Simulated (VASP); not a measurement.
# O2CH2 in VASP: further runs, part 2 of 2

VASP 6.6.1.

## (6) Single point, LDA

The input, INCAR:

```
SYSTEM = H2CO2
PREC = Accurate ; ENCUT = 520
EDIFF = 1E-6 ; ISMEAR = 0
SIGMA = 0.005 ; LREAL = .False.
LASPH = .True. ; NELM = 120
ALGO = Normal ; ISIF = 2
LWAVE = .False. ; LCHARG = .False.
GGA = CA ; NBANDS = 17
GGA_COMPAT = .False. ; NELMDL = -8
```

The input, KPOINTS:

```
regular mesh
0
Gamma
  1 1 1
  0 0 0
```

The input, POSCAR:

```
H2CO2
1.0
   12.6897444414      0.0000000000      0.0000000000
    0.0000000000     13.1897444414      0.0000000000
    0.0000000000      0.0000000000     13.6897444414
O C H
2 1 2
Direct
    0.5355372600      0.4988879000      0.4356316500
    0.4986836000      0.4094148200      0.5707088200
    0.4954191900      0.4883150500      0.5271778200
    0.5247817700      0.5684804400      0.4138650300
    0.4600623300      0.5592739300      0.5565533000
```

Potentials or basis: VASP PAW LDA potentials, release 64 (O, C, H).

Started as:

```console
$ cat potpaw_LDA.64/O/POTCAR potpaw_LDA.64/C/POTCAR potpaw_LDA.64/H/POTCAR > POTCAR
$ mpirun -np 1 vasp_gam > vasp.out
```

OUTCAR:

```text
SYSTEM = H2CO2
   PREC = Accurate
   ENCUT = 520
   EDIFF = 1E-6
   ISMEAR = 0
   LREAL = .False.
   LASPH = .True.
   NELM = 120
   ISIF = 2
   GGA = CA
   NELMDL = -8

 ion  position               nearest neighbor table
   1  0.536  0.499  0.436-   4 0.97   3 1.36
   2  0.499  0.409  0.571-   3 1.20
   3  0.495  0.488  0.527-   5 1.11   2 1.20   1 1.36
   4  0.525  0.568  0.414-   1 0.97
   5  0.460  0.559  0.557-   3 1.11

  LATTYP: Found a simple orthorhombic cell.
 ALAT       =    12.6897444414
 B/A-ratio  =     1.0394018967
 C/A-ratio  =     1.0788037935

  Lattice vectors:

 A1 = (  12.6897444414,   0.0000000000,   0.0000000000)
 A2 = (   0.0000000000,  13.1897444414,   0.0000000000)
 A3 = (   0.0000000000,   0.0000000000,  13.6897444414)

Analysis of symmetry for initial positions (statically):
=====================================================================
 Subroutine PRICEL returns:
 Original cell was already a primitive cell.

 Routine SETGRP: Setting up the symmetry group for a
 simple orthorhombic supercell.

 Subroutine GETGRP returns: Found  1 space group operations
 (whereof  1 operations were pure point group operations)
 out of a pool of  8 trial point group operations.

The static configuration has the point symmetry C_1 .

Analysis of symmetry for dynamics (positions and initial velocities):
=====================================================================
 Subroutine PRICEL returns:
 Original cell was already a primitive cell.

 Routine SETGRP: Setting up the symmetry group for a
 simple orthorhombic supercell.

 Subroutine GETGRP returns: Found  1 space group operations
 (whereof  1 operations were pure point group operations)
[... 99 lines left out ...]
   ISMEAR =     0;   SIGMA  =   0.01  broadening in eV -4-tet -1-fermi 0-gaus
   EFERMI_NEDOS =   21; number of points for ismear=-14 and -15
   IALGO  =     38    algorithm
   IMIX   =      4    mixing-type and parameters
     AMIX     =   0.40;   BMIX     =  1.00
     AMIX_MAG =   1.60;   BMIX_MAG =  1.00
  volume/ion in A,a.u.               =     458.26      3092.51
  Fermi-wavevector in a.u.,A,eV,Ry     =   0.325440  0.614992  1.441008  0.105911
  Thomas-Fermi vector in A             =   1.216436
   LORBIT       =      0    0 simple, 1 ext, 2 COOP (PROOUT), +10 PAW based schemes
   GGA     = CA    functional components
   LHFCALC =     F    Hartree Fock is set to
   AEXX    =    0.0000 exact exchange contribution
   IVDW    =     0    specifies the selected vdW correction
   LEPSILON=     F    determine dielectric tensor
   LRPA    =     F    only Hartree local field effects (RPA)
 non-spin polarized calculation
 Gauss-broadening in eV      SIGMA  =   0.01
  energy-cutoff  :      520.00
  volume of cell :     2291.31
 maximum number of plane-waves:     30865
 NGX is ok and might be reduce to    96

 number of electron      18.0000000 magnetization

 Free energy of the ion-electron system (eV)
  ---------------------------------------------------
  ext. energy  EPLUGINS =         0.00000000
  ---------------------------------------------------
  free energy    TOTEN  =       -31.64530214 eV

  energy without entropy =      -31.64530214  energy(sigma->0) =      -31.64530214

 E-fermi :  -6.9186     XC(G=0):  -0.3976

 val. band max:       -6.9713099818   @ k =   0.0000   0.0000   0.0000
 cond. band min:      -1.7966058516   @ k =   0.0000   0.0000   0.0000
 fundamental gap:      5.1747041302
 Fermi energy:        -6.9185891243

 k-point     1 :       0.0000    0.0000    0.0000
  band No.  band energies     occupation
      1     -27.8832      2.00000
      2     -25.9170      2.00000
      3     -15.9570      2.00000
      4     -14.4750      2.00000
      5     -11.2976      2.00000
      6     -11.1768      2.00000
[... 9 lines left out ...]
     16       0.8101      0.00000
     17       0.9045      0.00000

------------------------ aborting loop because EDIFF is reached ----------------------------------------

  FORCE on cell =-STRESS in cart. coord.  units (eV):
  Direction    XX          YY          ZZ          XY          YZ          ZX
  --------------------------------------------------------------------------------------
  -------------------------------------------------------------------------------------
  Total       -0.1801514     -0.0964386     -0.8065775     -0.0816639      0.1647312      0.2659759
  in kB       -0.1259690     -0.0674337     -0.5639909     -0.0571026      0.1151866      0.1859809
  external PRESSURE =      -0.2524645 kB  Pullay stress =       0.0000000 kB

 VOLUME and BASIS-vectors are now :
 -----------------------------------------------------------------------------
  energy-cutoff  :      520.00
  volume of cell :     2291.31
      direct lattice vectors                 reciprocal lattice vectors
    12.689744441  0.000000000  0.000000000     0.078803793  0.000000000  0.000000000
     0.000000000 13.189744441  0.000000000     0.000000000  0.075816480  0.000000000
     0.000000000  0.000000000 13.689744441     0.000000000  0.000000000  0.073047383

 POSITION                                       TOTAL-FORCE (eV/Angst)
 -----------------------------------------------------------------------------------
      6.79583      6.58020      5.96369        -0.208851     -0.271244      0.654520
      6.32817      5.40008      7.81286        -0.001349      0.259950     -0.169946
      6.28674      6.44075      7.21693         0.266459     -0.319526     -0.394714
      6.65935      7.49811      5.66571        -0.012930      0.235449     -0.126164
      5.83807      7.37668      7.61907        -0.043329      0.095371      0.036304
 -----------------------------------------------------------------------------------
    total drift:                               -0.001128      0.000353     -0.000758

  FREE ENERGIE OF THE ION-ELECTRON SYSTEM (eV)
  ---------------------------------------------------
  free  energy   TOTEN  =       -31.6453021421 eV

  energy  without entropy=      -31.6453021421  energy(sigma->0) =      -31.64530214
```

Run time: 1.9 min. Hardware: 1 thread of Intel Xeon Platinum 8375C at 2.90GHz (Ice Lake), shared host; peak memory 1.1 GiB.

What came out:

```
Free energy                     : -31.6453 eV
Largest force                   : 0.739 eV/Å
Gap between the frontier levels : 5.17 eV
```

Forces on the atoms (eV/Å):
```
O   -0.209 -0.271  0.655
O   -0.001  0.260 -0.170
C    0.266 -0.320 -0.395
H   -0.013  0.235 -0.126
H   -0.043  0.095  0.036
```

Levels at points of the mesh, in eV from the valence-band top:
```
           k point  band 7  band 8  band 9  band 10  band 11  band 12
(0.00, 0.00, 0.00)   -2.88   -1.35    0.00     5.17     5.91     7.10
```

## (7) Overview

```tsv
level	potentials or basis	gap on the mesh (eV)	largest force (eV/Å)
PBE+D3(BJ)	VASP PAW PBE potentials, release 64 (O, C, H)	5.28	0.54
PBE	VASP PAW PBE potentials, release 64 (O, C, H)	5.28	0.55
RPBE	VASP PAW PBE potentials, release 64 (O, C, H)	5.31	0.96
LDA	VASP PAW LDA potentials, release 64 (O, C, H)	5.17	0.74
```

Alike in all rows: task single point; no spin polarisation; cell as given; k mesh 1 × 1 × 1; cutoff (eV) 520; smearing gaussian 0.005 eV.

Caveats: the PAW data sets were made with another functional, which shifts forces and pressure a little (at least some runs).

Absolute energies hang on the potentials; compare differences alone.
